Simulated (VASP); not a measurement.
# LiBe3H6 (P4_2/m) in VASP: further runs, part 2 of 3

VASP 6.6.1. Earlier steps stand in the parts before.

### Step 3. Single point, PBE

File INCAR:

```
PREC = Accurate
ENCUT = 520
EDIFF = 1E-6
ISMEAR = 0
SIGMA = 0.1
LREAL = Auto
LASPH = T
NELM = 100
ALGO = Normal
ISIF = 2
LWAVE = F
LCHARG = F
GGA = PE
NBANDS = 31
```

File KPOINTS:

```
regular mesh
0
Gamma
  8 8 8
```

File POSCAR:

```
LiBe3H6
1.0
    5.0638623029      0.0000000000      0.0000000000
    0.0000000000      5.0638623029      0.0000000000
    0.0000000000      0.0000000000      5.4839084966
Li Be H
2 6 12
Direct
    0.0000000000      0.5000000000      0.5000000000
    0.5000000000      0.0000000000      0.0000000000
    0.0000000000      0.0000000000      0.2500000000
    0.0000000000      0.0000000000      0.7500000000
    0.6441548864      0.2226240068      0.5000000000
    0.3558451136      0.7773759932      0.5000000000
    0.7773759932      0.6441548864      0.0000000000
    0.2226240068      0.3558451136      0.0000000000
    0.7812864638      0.2229126861      0.2676834920
    0.2187135362      0.7770873139      0.2676834920
    0.7770873139      0.7812864638      0.2323165080
    0.2229126861      0.2187135362      0.2323165080
    0.7812864638      0.2229126861      0.7323165080
    0.2187135362      0.7770873139      0.7323165080
    0.7770873139      0.7812864638      0.7676834920
    0.2229126861      0.2187135362      0.7676834920
    0.5000000000      0.0000000000      0.5000000000
    0.5000000000      0.5000000000      0.5000000000
    0.5000000000      0.5000000000      0.0000000000
    0.0000000000      0.5000000000      0.0000000000
```

Potentials or basis: VASP PAW PBE potentials, release 64 (Li_sv, Be, H).

Launch:

```sh
> cat potpaw_PBE.64/Li_sv/POTCAR potpaw_PBE.64/Be/POTCAR potpaw_PBE.64/H/POTCAR > POTCAR
> mpirun -np 1 vasp_std > vasp.out
```

OUTCAR:

```text
PREC = Accurate
   ENCUT = 520
   EDIFF = 1E-6
   ISMEAR = 0
   LREAL = Auto
   LASPH = T
   NELM = 100
   ISIF = 2
   GGA = PE

 ion  position               nearest neighbor table
   1  0.000  0.500  0.500-   5 2.28   6 2.28
   2  0.500  0.000  0.000-   7 2.28   8 2.28
   3  0.000  0.000  0.250-   9 1.58  10 1.58  11 1.58  12 1.58
   4  0.000  0.000  0.750-  13 1.58  14 1.58  15 1.58  16 1.58
   5  0.644  0.223  0.500-  17 1.34  13 1.45   9 1.45  18 1.58   1 2.28
   6  0.356  0.777  0.500-  17 1.34  14 1.45  10 1.45  18 1.58   1 2.28
   7  0.777  0.644  0.000-  20 1.34  15 1.45  11 1.45  19 1.58   2 2.28
   8  0.223  0.356  0.000-  20 1.34  16 1.45  12 1.45  19 1.58   2 2.28
   9  0.781  0.223  0.268-   5 1.45   3 1.58
  10  0.219  0.777  0.268-   6 1.45   3 1.58
  11  0.777  0.781  0.232-   7 1.45   3 1.58
  12  0.223  0.219  0.232-   8 1.45   3 1.58
  13  0.781  0.223  0.732-   5 1.45   4 1.58
  14  0.219  0.777  0.732-   6 1.45   4 1.58
  15  0.777  0.781  0.768-   7 1.45   4 1.58
  16  0.223  0.219  0.768-   8 1.45   4 1.58
  17  0.500  0.000  0.500-   5 1.34   6 1.34
  18  0.500  0.500  0.500-   5 1.58   6 1.58
  19  0.500  0.500  0.000-   7 1.58   8 1.58
  20  0.000  0.500  0.000-   7 1.34   8 1.34

  LATTYP: Found a simple tetragonal cell.
 ALAT       =     5.0638623029
 C/A-ratio  =     1.0829497661

  Lattice vectors:

 A1 = (   5.0638623029,   0.0000000000,   0.0000000000)
 A2 = (   0.0000000000,   5.0638623029,   0.0000000000)
 A3 = (   0.0000000000,   0.0000000000,   5.4839084966)

Analysis of symmetry for initial positions (statically):
=====================================================================
 Subroutine PRICEL returns:
 Original cell was already a primitive cell.

 Routine SETGRP: Setting up the symmetry group for a
 simple tetragonal supercell.

 Subroutine GETGRP returns: Found  8 space group operations
 (whereof  4 operations were pure point group operations)
 out of a pool of 16 trial point group operations.

The static configuration has the point symmetry C_2h.
 The point group associated with its full space group is C_4h.

Analysis of symmetry for dynamics (positions and initial velocities):
=====================================================================
 Subroutine PRICEL returns:
 Original cell was already a primitive cell.

 Routine SETGRP: Setting up the symmetry group for a
 simple tetragonal supercell.

 Subroutine GETGRP returns: Found  8 space group operations
 (whereof  4 operations were pure point group operations)
 out of a pool of 16 trial point group operations.

The dynamic configuration has the point symmetry C_2h.
 The point group associated with its full space group is C_4h.

 Subroutine INISYM returns: Found  8 space group operations
 (whereof  4 operations are pure point group operations),
 and found     1 'primitive' translations

----------------------------------------------------------------------------------------

                                     Primitive cell

  volume of cell :     140.6222

  direct lattice vectors                    reciprocal lattice vectors
     5.063862303  0.000000000  0.000000000     0.197477724  0.000000000  0.000000000
     0.000000000  5.063862303  0.000000000     0.000000000  0.197477724  0.000000000
     0.000000000  0.000000000  5.483908497     0.000000000  0.000000000  0.182351693

[... 99 lines left out ...]
  0.125000  0.125000  0.125000      8.000000
 [... further k-points ...]
   k-points           NKPTS =     90   k-points in BZ     NKDIM =     90   number of bands    NBANDS=     31
   number of dos      NEDOS =    301   number of ions     NIONS =     20
   total plane-waves  NPLWV =  67200
   dimension x,y,z NGX =    40 NGY =   40 NGZ =   42
   dimension x,y,z NGXF=    80 NGYF=   80 NGZF=   84
   ions per type =               2   6  12
   NGX,Y,Z   is equivalent  to a cutoff of  13.13, 13.13, 12.73 a.u.
   NGXF,Y,Z  is equivalent  to a cutoff of  26.26, 26.26, 25.46 a.u.
 SYSTEM =  unknown system
   PREC   = accura    normal or accurate (medium, high low for compatibility)
   ISTART =      0    job   : 0-new  1-cont  2-samecut
   ICHARG =      2    charge: 1-file 2-atom 10-const
   ISPIN  =      1    spin polarized calculation?
   LNONCOLLINEAR =      F non collinear calculations
   LSORBIT =      F    spin-orbit coupling
   LASPH  =      T    aspherical Exc in radial PAW
   ENCUT  =  520.0 eV  38.22 Ry    6.18 a.u.   9.42  9.42 10.20*2*pi/ulx,y,z
   NELM   =    100;   NELMIN=  2; NELMDL= -5     # of ELM steps
   EDIFF  = 0.1E-05   stopping-criterion for ELM
   LREAL  =      T    real-space projection
   EDIFFG = 0.1E-04   stopping-criterion for IOM
   NSW    =      0    number of steps for IOM
   IBRION =     -1    ionic relax: 0-MD 1-quasi-New 2-CG
   NFREE  =      0    steps in history (QN), initial steepest desc. (CG)
   ISIF   =      2    stress and relaxation
   ISYM   =      2    0-nonsym 1-usesym 2-fastsym
   POTIM  = 0.5000    time-step for ionic-motion
   TEBEG  =    0.0;   TEEND  =   0.0 temperature during run
   PSTRESS=    0.0 pullay stress
   NELECT =      30.0000    total number of electrons
   NUPDOWN=      -1.0000    fix difference up-down
   EMIN   =  10.00;   EMAX   =-10.00  energy-range for DOS
   EFERMI =   0.00;   METHOD = LEGACY
   ISMEAR =     0;   SIGMA  =   0.10  broadening in eV -4-tet -1-fermi 0-gaus
   EFERMI_NEDOS =   21; number of points for ismear=-14 and -15
   IALGO  =     38    algorithm
   IMIX   =      4    mixing-type and parameters
     AMIX     =   0.40;   BMIX     =  1.00
     AMIX_MAG =   1.60;   BMIX_MAG =  1.00
  volume/ion in A,a.u.               =       7.03        47.45
  Fermi-wavevector in a.u.,A,eV,Ry     =   0.978207  1.848542 13.019254  0.956888
  Thomas-Fermi vector in A             =   2.108964
   LORBIT       =      0    0 simple, 1 ext, 2 COOP (PROOUT), +10 PAW based schemes
   GGA     = PE    functional components
   LHFCALC =     F    Hartree Fock is set to
   AEXX    =    0.0000 exact exchange contribution
   IVDW    =     0    specifies the selected vdW correction
   LEPSILON=     F    determine dielectric tensor
   LRPA    =     F    only Hartree local field effects (RPA)
 non-spin polarized calculation
 Gauss-broadening in eV      SIGMA  =   0.10
  energy-cutoff  :      520.00
  volume of cell :      140.62
 maximum number of plane-waves:      3814
 NGX is ok and might be reduce to    40

 number of electron      30.0000009 magnetization

 Free energy of the ion-electron system (eV)
  ---------------------------------------------------
  ext. energy  EPLUGINS =         0.00000000
  ---------------------------------------------------
  free energy    TOTEN  =       -65.32001953 eV

  energy without entropy =      -65.31575128  energy(sigma->0) =      -65.31788540

 E-fermi :   3.2578     XC(G=0):  -8.9444

 val. band max:        3.2218647180   @ k =   0.5000   0.0000   0.3750
 cond. band min:       3.2692065973   @ k =   0.3750   0.0000   0.3750
 fundamental gap:      0.0473418793
 Fermi energy:         3.2577815794

 k-point     1 :       0.0000    0.0000    0.0000
  band No.  band energies     occupation
      1     -44.7381      2.00000
      2     -44.7378      2.00000
      3      -7.8857      2.00000
      4      -4.7966      2.00000
      5      -4.3573      2.00000
      6      -4.2467      2.00000
[... 709 lines left out ...]
     26       8.7328      0.00000
     27       9.1540      0.00000

 [... further k-points ...]

 [bands above 27 left out]

------------------------ aborting loop because EDIFF is reached ----------------------------------------

  FORCE on cell =-STRESS in cart. coord.  units (eV):
  Direction    XX          YY          ZZ          XY          YZ          ZX
  --------------------------------------------------------------------------------------
  -------------------------------------------------------------------------------------
  Total       -0.0772346     -0.0772346     -0.1249346      0.0000001      0.0000000      0.0000000
  in kB       -0.8799714     -0.8799714     -1.4234409      0.0000007      0.0000000      0.0000000
  external PRESSURE =      -1.0611279 kB  Pullay stress =       0.0000000 kB

 VOLUME and BASIS-vectors are now :
 -----------------------------------------------------------------------------
  energy-cutoff  :      520.00
  volume of cell :      140.62
      direct lattice vectors                 reciprocal lattice vectors
     5.063862303  0.000000000  0.000000000     0.197477724  0.000000000  0.000000000
     0.000000000  5.063862303  0.000000000     0.000000000  0.197477724  0.000000000
     0.000000000  0.000000000  5.483908497     0.000000000  0.000000000  0.182351693

 POSITION                                       TOTAL-FORCE (eV/Angst)
 -----------------------------------------------------------------------------------
      0.00000      2.53193      2.74195         0.000000     -0.000000      0.000000
      2.53193      0.00000      0.00000         0.000000     -0.000000      0.000000
      0.00000      0.00000      1.37098         0.000000     -0.000000      0.000000
      0.00000      0.00000      4.11293         0.000000     -0.000000      0.000000
      3.26191      1.12734      2.74195        -0.001704     -0.001151      0.000000
      1.80195      3.93652      2.74195         0.001704      0.001151      0.000000
[... 12 lines left out ...]
      2.53193      2.53193      0.00000         0.000000     -0.000000      0.000000
      0.00000      2.53193      0.00000         0.000000     -0.000000      0.000000
 -----------------------------------------------------------------------------------
    total drift:                                0.000000      0.000000     -0.000000

  FREE ENERGIE OF THE ION-ELECTRON SYSTEM (eV)
  ---------------------------------------------------
  free  energy   TOTEN  =       -65.3200195290 eV

  energy  without entropy=      -65.3157512769  energy(sigma->0) =      -65.31788540
```

Wall time 6.3 min (1 thread of Intel Xeon 6975P-C (Granite Rapids), shared host); peak memory 0.39 GiB.

What came out:

- Free energy: -65.3200 eV
- Largest force: 0.006 eV/Å
- Band gap on the k mesh: zero (bands 15 and 16 overlap by 1.19 eV)

Forces in eV/Å, atoms in the order of the input:
```
Li   0.000  0.000  0.000
Li   0.000  0.000  0.000
Be   0.000  0.000  0.000
Be   0.000  0.000  0.000
Be  -0.002 -0.001  0.000
Be   0.002  0.001  0.000
Be   0.001 -0.002  0.000
Be  -0.001  0.002  0.000
H   -0.001  0.003 -0.006
H    0.001 -0.003 -0.006
H   -0.003 -0.001  0.006
H    0.003  0.001  0.006
H   -0.001  0.003  0.006
H    0.001 -0.003  0.006
H   -0.003 -0.001 -0.006
H    0.003  0.001 -0.006
H    0.000  0.000  0.000
H    0.000  0.000  0.000
H    0.000  0.000  0.000
H    0.000  0.000  0.000
```

Caveat: the cutoff is under 1.25 times the usual one of these potentials, so pressure, stress and relaxed cells hold a basis-set (Pulay) error.

(Continued in part 3 of 3.)

The gap in the log of VASP goes by the Fermi energy; the results here count the filled bands.